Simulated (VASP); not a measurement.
# FeIBr: single point with PBE

FeIBr, a slab with vacuum:

```
Fe Br I
1.0
     3.73419    0.00000    0.00000
    -1.86710    3.23390    0.00000
     0.00000    0.00000   30.04008
Fe Br I
1 1 1
Direct
  0.00000 0.00000 0.30062
  0.33333 0.66667 0.34506
  0.66667 0.33333 0.25312
```

- Program: VASP 6.6.1
- Task: single point
- Functional: PBE
- Potentials or basis: VASP PAW PBE potentials, release 64 (Fe, Br, I)
- Cutoff: 520 eV
- k mesh: 12 × 12 × 1
- Occupations: fermi-dirac, width 0.02 eV
- Spin: no spin polarisation
- Dipole correction: yes
- Further INCAR settings: ALGO = Normal; EDIFF = 1e-06; NBANDS = 18

```
Largest force          : 0.416 eV/Å
Band gap on the k mesh : 0.68 eV (least direct gap 0.73 eV)
```

Forces on the atoms (eV/Å):
```
Fe   0.000  0.000 -0.282
Br   0.000  0.000 -0.134
I    0.000  0.000  0.416
```

Levels at points of the mesh, in eV from the valence-band top:
```
           k point  band 8  band 9  band 10  band 11  band 12  band 13  band 14  band 15
(0.00, 0.00, 0.00)   -1.63   -0.62    -0.62    -0.25     1.47     1.47     3.35     4.16
(0.50, 0.00, 0.00)   -3.17   -0.71    -0.21    -0.16     1.24     1.27     3.70     4.87
```

It took 4.3 min on 1 thread of Oxide Virtual Turin-like Processor (shared host), peak memory 0.5 GiB.

Caveat: spin-orbit coupling is left out, which moves the levels of the heavy elements; the run has no spin polarisation. Spin polarisation is off, so any magnetic state and its effect on volume and gap are missing.
